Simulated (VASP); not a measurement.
# Ta in VASP: relaxation of the atoms with r2SCAN

Aim: the relaxation of the atoms of Ta with r2SCAN.

Everything below comes from runs of VASP 6.6.1. Logs are shortened: lines on timing, memory, paths and dates and some standing lists are left out, and cuts for length are marked.

### 1 The cell of the first run

The cell holds a slab with vacuum, 3 atoms: a = 4.675 Å, b = 4.675 Å, c = 17.909 Å, α = 90.00°, β = 90.00°, γ = 120.00°.

### 2 Relaxation of the atoms, r2SCAN

POSCAR

```
Ta
1.0
    4.6751490033      0.0000000000      0.0000000000
   -2.3375745016      4.0487978033      0.0000000000
    0.0000000000      0.0000000000     17.9086000000
Ta
3
Direct
    0.1666666665      0.3333333335      0.4467121499
    0.5000000005      0.9999999995      0.4999999998
    0.8333333335      0.6666666665      0.5532878501
```

INCAR.step1

```
PREC = Accurate
ENCUT = 500
ISMEAR = -1
SIGMA = 0.1
LREAL = F
LASPH = T
NELM = 120
LDIPOL = T
IDIPOL = 3
DIPOL = 0.5 0.5 0.500
GGA = PE
ALGO = Normal
EDIFF = 1E-5
LWAVE = T
LCHARG = F
GGA_COMPAT = F
IBRION = 2
EDIFFG = -0.01
NELMIN = 4
NSW = 100
NELMDL = -8
KPAR = 4
```

INCAR.step2

```
PREC = Accurate
ENCUT = 500
EDIFF = 1E-7
ISMEAR = -1
SIGMA = 0.1
LREAL = F
LASPH = T
NELM = 120
ALGO = Normal
ISIF = 2
LWAVE = F
LCHARG = F
LDIPOL = T
IDIPOL = 3
DIPOL = 0.5 0.5 0.500
METAGGA = R2SCAN
LMIXTAU = T
IBRION = 2
NSW = 60
EDIFFG = -0.01
ISTART = 1
GGA_COMPAT = F
NELMIN = 4
KPAR = 4
```

KPOINTS

```
Automatic mesh
0
Gamma
  10 10 1
```

Potentials or basis: VASP PAW PBE potentials, release 64 (Ta_pv).

Launch:

```console
> cat potpaw_PBE.64/Ta_pv/POTCAR > POTCAR
> cp INCAR.step1 INCAR
> mpirun -np 4 vasp_std > vasp.out
> cp INCAR.step2 INCAR
> mpirun -np 4 vasp_std > vasp.out
```

OUTCAR:

```text
PREC = Accurate
   ENCUT = 500
   EDIFF = 1E-7
   ISMEAR = -1
   LREAL = F
   LASPH = T
   NELM = 120
   ISIF = 2
   METAGGA = R2SCAN
   IBRION = 2
   NSW = 60
   EDIFFG = -0.01
   ISTART = 1
   NELMIN = 4

 ion  position               nearest neighbor table
   1  0.167  0.333  0.447-   2 2.86   2 2.86   2 2.86   3 3.31   3 3.31   3 3.31
   2  0.500  1.000  0.500-   1 2.86   1 2.86   3 2.86   3 2.86   3 2.86   1 2.86
   3  0.833  0.667  0.553-   2 2.86   2 2.86   2 2.86   1 3.31   1 3.31   1 3.31

  LATTYP: Found a hexagonal cell.
 ALAT       =     4.6751490033
 C/A-ratio  =     3.8305944874

  Lattice vectors:

 A1 = (   4.6751490033,   0.0000000000,   0.0000000000)
 A2 = (  -2.3375745016,   4.0487978033,   0.0000000000)
 A3 = (   0.0000000000,   0.0000000000,  17.9086000000)

Analysis of symmetry for initial positions (statically):
=====================================================================
 Subroutine PRICEL returns:
 Original cell was already a primitive cell.

 Routine SETGRP: Setting up the symmetry group for a
 hexagonal supercell.

 Subroutine GETGRP returns: Found 12 space group operations
 (whereof  4 operations were pure point group operations)
 out of a pool of 24 trial point group operations.

The static configuration has the point symmetry C_2h.
 The point group associated with its full space group is D_3d.

Analysis of symmetry for dynamics (positions and initial velocities):
=====================================================================
 Subroutine PRICEL returns:
 Original cell was already a primitive cell.

 Routine SETGRP: Setting up the symmetry group for a
 hexagonal supercell.

 Subroutine GETGRP returns: Found 12 space group operations
 (whereof  4 operations were pure point group operations)
 out of a pool of 24 trial point group operations.

The dynamic configuration has the point symmetry C_2h.
 The point group associated with its full space group is D_3d.

 Subroutine INISYM returns: Found 12 space group operations
 (whereof  4 operations are pure point group operations),
 and found     1 'primitive' translations

----------------------------------------------------------------------------------------

                                     Primitive cell

  volume of cell :     338.9871

  direct lattice vectors                    reciprocal lattice vectors
     4.675149003  0.000000000  0.000000000     0.213896926  0.123493448  0.000000000
    -2.337574502  4.048797803  0.000000000     0.000000000  0.246986896  0.000000000
     0.000000000  0.000000000 17.908600000     0.000000000  0.000000000  0.055839094

  length of vectors
     4.675149003  4.675149003 17.908600000     0.246986896  0.246986896  0.055839094

  position of ions in fractional coordinates (direct lattice)
     0.166666666  0.333333334  0.446712150
     0.500000001  0.999999999  0.500000000
     0.833333334  0.666666666  0.553287850

  ion indices of the primitive-cell ions
   primitive index   ion index
                 1           1
                 2           2
                 3           3

----------------------------------------------------------------------------------------

 KPOINTS: Automatic mesh

Automatic generation of k-mesh.
 Grid dimensions read from file:
 generate k-points for:   10   10    1

 Generating k-lattice:

  Cartesian coordinates                     Fractional coordinates (reciprocal lattice)
     0.021389693  0.012349345  0.000000000     0.100000000  0.000000000  0.000000000
     0.000000000  0.024698690  0.000000000     0.000000000  0.100000000  0.000000000
     0.000000000  0.000000000  0.055839094     0.000000000  0.000000000  1.000000000

  Length of vectors
     0.024698690  0.024698690  0.055839094

  Shift w.r.t. Gamma in fractional coordinates (k-lattice)
     0.000000000  0.000000000  0.000000000

 Subroutine IBZKPT returns following result:
 ===========================================

 Found     14 irreducible k-points:

 Following reciprocal coordinates:
            Coordinates               Weight
  0.000000  0.000000  0.000000      1.000000
  0.100000 -0.000000  0.000000      6.000000
  0.200000 -0.000000  0.000000      6.000000
  0.300000  0.000000  0.000000      6.000000
  0.400000  0.000000  0.000000      6.000000
  0.500000 -0.000000  0.000000      3.000000
  0.100000  0.100000  0.000000      6.000000
  0.200000  0.100000  0.000000     12.000000
  0.300000  0.100000  0.000000     12.000000
  0.400000  0.100000  0.000000     12.000000
  0.200000  0.200000  0.000000      6.000000
  0.300000  0.200000  0.000000     12.000000
  0.400000  0.200000  0.000000      6.000000
  0.300000  0.300000  0.000000      6.000000
   k-points           NKPTS =     14   k-points in BZ     NKDIM =     14   number of bands    NBANDS=     20
   number of dos      NEDOS =    301   number of ions     NIONS =      3
   total plane-waves  NPLWV = 181440
   dimension x,y,z NGX =    36 NGY =   36 NGZ =  140
   dimension x,y,z NGXF=    72 NGYF=   72 NGZF=  280
   ions per type =               3
   NGX,Y,Z   is equivalent  to a cutoff of  12.80, 12.80, 13.00 a.u.
   NGXF,Y,Z  is equivalent  to a cutoff of  25.60, 25.60, 25.99 a.u.
 SYSTEM =  unknown system
   PREC   = accura    normal or accurate (medium, high low for compatibility)
   ISTART =      1    job   : 0-new  1-cont  2-samecut
   ICHARG =      0    charge: 1-file 2-atom 10-const
   ISPIN  =      1    spin polarized calculation?
   LNONCOLLINEAR =      F non collinear calculations
   LSORBIT =      F    spin-orbit coupling
   LASPH  =      T    aspherical Exc in radial PAW
   ENCUT  =  500.0 eV  36.75 Ry    6.06 a.u.   8.52  8.52 32.65*2*pi/ulx,y,z
   NELM   =    120;   NELMIN=  4; NELMDL=  0     # of ELM steps
   EDIFF  = 0.1E-06   stopping-criterion for ELM
   LREAL  =      F    real-space projection
   EDIFFG = -.1E-01   stopping-criterion for IOM
   NSW    =     60    number of steps for IOM
   IBRION =      2    ionic relax: 0-MD 1-quasi-New 2-CG
   NFREE  =      1    steps in history (QN), initial steepest desc. (CG)
   ISIF   =      2    stress and relaxation
   ISYM   =      2    0-nonsym 1-usesym 2-fastsym
   POTIM  = 0.5000    time-step for ionic-motion
   TEBEG  =    0.0;   TEEND  =   0.0 temperature during run
   PSTRESS=    0.0 pullay stress
   NELECT =      33.0000    total number of electrons
   NUPDOWN=      -1.0000    fix difference up-down
   EMIN   =  10.00;   EMAX   =-10.00  energy-range for DOS
   EFERMI =   0.00;   METHOD = LEGACY
   ISMEAR =    -1;   SIGMA  =   0.10  broadening in eV -4-tet -1-fermi 0-gaus
   EFERMI_NEDOS =   21; number of points for ismear=-14 and -15
   IALGO  =     38    algorithm
   IMIX   =      4    mixing-type and parameters
     AMIX     =   0.40;   BMIX     =  1.00
     AMIX_MAG =   1.60;   BMIX_MAG =  1.00
  volume/ion in A,a.u.               =     113.00       762.53
  Fermi-wavevector in a.u.,A,eV,Ry     =   0.753098  1.423150  7.716643  0.567157
  Thomas-Fermi vector in A             =   1.850460
   LORBIT       =      0    0 simple, 1 ext, 2 COOP (PROOUT), +10 PAW based schemes
   METAGGA = R2SCAN    functional components
   LHFCALC =     F    Hartree Fock is set to
   AEXX    =    0.0000 exact exchange contribution
   IVDW    =     0    specifies the selected vdW correction
   LEPSILON=     F    determine dielectric tensor
   LRPA    =     F    only Hartree local field effects (RPA)
 conjugate gradient relaxation of ions
 non-spin polarized calculation
  energy-cutoff  :      500.00
  volume of cell :      338.99
 maximum number of plane-waves:      8657
 NGX is ok and might be reduce to    36
   NGX = 17   NGY = 17   NGZ = 65

--------------------------------------- Ionic step        1  -------------------------------------------

 number of electron      32.9999997 magnetization

 Free energy of the ion-electron system (eV)
  ---------------------------------------------------
  ext. energy  EPLUGINS =         0.00000000
  ---------------------------------------------------
  free energy    TOTEN  =      -137.24758592 eV

  energy without entropy =     -137.05041755  energy(sigma->0) =     -137.14900173

------------------------ aborting loop because EDIFF is reached ----------------------------------------

  FORCE on cell =-STRESS in cart. coord.  units (eV):
  Direction    XX          YY          ZZ          XY          YZ          ZX
  --------------------------------------------------------------------------------------
  -------------------------------------------------------------------------------------
  Total      -12.6517457    -12.6517457     -4.9330874     -0.0000000     -0.0000000      0.0000000
  in kB      -59.7967878    -59.7967878    -23.3155791     -0.0000000     -0.0000000      0.0000000
  external PRESSURE =     -47.6363849 kB  Pullay stress =       0.0000000 kB
[... 26 lines left out ...]
 number of electron      32.9999998 magnetization

------------------------ aborting loop because EDIFF is reached ----------------------------------------

 vacuum level on the upper side and lower side of the slab       (xc-potential included)        -0.013        -0.013

  FORCE on cell =-STRESS in cart. coord.  units (eV):
  Direction    XX          YY          ZZ          XY          YZ          ZX
  --------------------------------------------------------------------------------------
  -------------------------------------------------------------------------------------
  Total      -10.9592012    -10.9592012     -3.1676407     -0.0000000      0.0000000     -0.0000000
  in kB      -51.7972020    -51.7972020    -14.9714311     -0.0000000      0.0000000     -0.0000000
  external PRESSURE =     -39.5219451 kB  Pullay stress =       0.0000000 kB
[... 61 lines left out ...]
--------------------------------------- Ionic step        4  -------------------------------------------

 number of electron      32.9999998 magnetization

 dipolmoment           0.000000      0.000000      0.000000 electrons x Angstroem

 Free energy of the ion-electron system (eV)
  ---------------------------------------------------
  ext. energy  EPLUGINS =         0.00000000
  ---------------------------------------------------
  free energy    TOTEN  =      -138.50340949 eV

  energy without entropy =     -138.38305120  energy(sigma->0) =     -138.44323034

 E-fermi :  -2.7023     XC(G=0):  -3.2380

 val. band max:       -2.8366794373   @ k =   0.3000   0.2000   0.0000
 cond. band min:      -2.6195775552   @ k =   0.3000   0.3000   0.0000
 fundamental gap:      0.2171018821
 Fermi energy:        -2.7022974978

 k-point     1 :       0.0000    0.0000    0.0000
  band No.  band energies     occupation
      1     -38.3360      2.00000
      2     -38.3360      2.00000
      3     -38.2679      2.00000
      4     -38.2471      2.00000
      5     -38.1803      2.00000
      6     -38.1803      2.00000
[... 311 lines left out ...]
     19      -2.0758      0.00380
     20      -0.7057      0.00000

------------------------ aborting loop because EDIFF is reached ----------------------------------------

 vacuum level on the upper side and lower side of the slab       (xc-potential included)         0.007         0.007

  FORCE on cell =-STRESS in cart. coord.  units (eV):
  Direction    XX          YY          ZZ          XY          YZ          ZX
  --------------------------------------------------------------------------------------
  -------------------------------------------------------------------------------------
  Total       -4.6472594     -4.6472594     -0.0196398     -0.0000000      0.0000000      0.0000000
  in kB      -21.9646515    -21.9646515     -0.0928247     -0.0000000      0.0000000      0.0000000
  external PRESSURE =     -14.6740425 kB  Pullay stress =       0.0000000 kB
[... 18 lines left out ...]
  FREE ENERGIE OF THE ION-ELECTRON SYSTEM (eV)
  ---------------------------------------------------
  free  energy   TOTEN  =      -138.5034094885 eV

  energy  without entropy=     -138.3830511997  energy(sigma->0) =     -138.44323034

 reached required accuracy - stopping structural energy minimisation

 vacuum level on the upper side and lower side of the slab         1.698         1.698
```

Run time: 21 min. Hardware: 4 MPI ranks of AMD EPYC 7R43 (Zen 3), shared host; peak memory 0.52 GiB.

Results:

```yaml
Free_energy: -138.5034 eV
Energy_gained_by_relaxing: 418.6 meV/atom
Ionic_steps: 4
Largest_force_after_relaxing: 0.009 eV/Å
Band_gap_on_the_k_mesh: zero (an odd number of electrons rules out a gap without spin polarisation)
```

Forces in eV/Å, atoms in the order of the input:
```
Ta   0.000  0.000  0.009
Ta   0.000  0.000  0.000
Ta   0.000  0.000 -0.009
```

Step by step:
| step | energy change (eV) | largest force (eV/Å) | pressure (GPa) |
| --- | --- | --- | --- |
| 1 | 0.0000 | 2.5788 | -4.76 |
| 2 | -0.5574 | 1.9011 | -3.95 |
| 3 | -1.2555 | 0.0432 | -1.39 |
| 4 | -1.2558 | 0.0085 | -1.47 |

Final structure:
```
Ta
1.0
     4.67515    0.00000    0.00000
    -2.33757    4.04880    0.00000
     0.00000    0.00000   17.90860
Ta
3
Cartesian
  0.0000 1.3496 8.4639
  0.0000 4.0488 8.9543
  2.3376 2.6992 9.4447
```

Levels at points of the mesh, in eV from the Fermi level:
```csv
k point,band 14,band 15,band 16,band 17,band 18,band 19
"(0.00, 0.00, 0.00)",-0.83,-0.80,-0.28,0.26,0.26,1.29
"(0.50, 0.00, 0.00)",-1.50,-0.73,-0.73,-0.60,0.51,1.69
```

Caveat: the PAW data sets were made with another functional, which shifts forces and pressure a little; spin-orbit coupling is left out, which moves the levels of the heavy elements.

The gap in the log of VASP goes by the Fermi energy; the results here count the filled bands.